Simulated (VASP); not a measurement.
Here is a VASP 6.6.1 calculation.

Contents of INCAR:

```
SYSTEM = VN2
ALGO     = Normal         ! electronic algorithm
EDIFF    = 1E-6           ! SCF threshold, eV
ENCUT    = 520            ! plane-wave cutoff, eV
GGA      = PE             ! functional
ISIF     = 2              ! what is computed and relaxed
ISMEAR   = 0              ! smearing method
LASPH    = .TRUE.         ! aspherical terms in the spheres
LCHARG   = .TRUE.         ! write CHGCAR
LELF     = .TRUE.         ! ELF
LREAL    = .FALSE.        ! projectors in reciprocal space
LVHAR    = .TRUE.       
LWAVE    = .FALSE.        ! write WAVECAR
NBANDS   = 32             ! bands
NELM     = 80             ! most SCF steps
PREC     = Accurate       ! precision mode
SIGMA    = 0.15           ! smearing width, eV
```

Contents of KPOINTS:

```
k-points
0
G
  16 16 16
  0 0 0
```

The input POSCAR:

```
VN2
1.0
   -2.0456815399      2.0456815399      2.4221350486
    2.0456815399     -2.0456815399      2.4221350486
    2.0456815399      2.0456815399     -2.4221350486
V N
2 4
Direct
    0.2500000000      0.2500000000      0.0000000000
    0.7500000000      0.7500000000      0.0000000000
    0.1135731475      0.6135731475      0.7271462950
    0.6135731475      0.8864268525      0.5000000000
    0.8864268525      0.3864268525      0.2728537050
    0.3864268525      0.1135731475      0.5000000000
```

Potentials or basis: VASP PAW PBE potentials, release 64 (V_sv, N).

Run with:

```console
$ cat potpaw_PBE.64/V_sv/POTCAR potpaw_PBE.64/N/POTCAR > POTCAR
$ mpirun -np 1 vasp_std > vasp.out
```

(1) Predict the pressure.

(2) Predict the largest force.

(3) Estimate the band gap on the k mesh.

Answers

(1) 58.0 GPa.

(2) 1.422 eV/Å.

(3) zero (band 23 reaches 13.97 eV, above the bottom of band 24 at 13.52 eV).

Caveat: the cell differs from its parent crystal (strain -0.050 along x and y, -0.025 along z); the run has no spin polarisation; forces of over 1 eV/Å act on the atoms, so gaps and moduli don't describe the material at rest.

Cost: the PBE single point behind this (6 atoms in its input) took 6.9 min (wall time) on one MPI rank of Intel Xeon Platinum 8259CL (Skylake/Cascade Lake). The host was shared, so the time is rough.
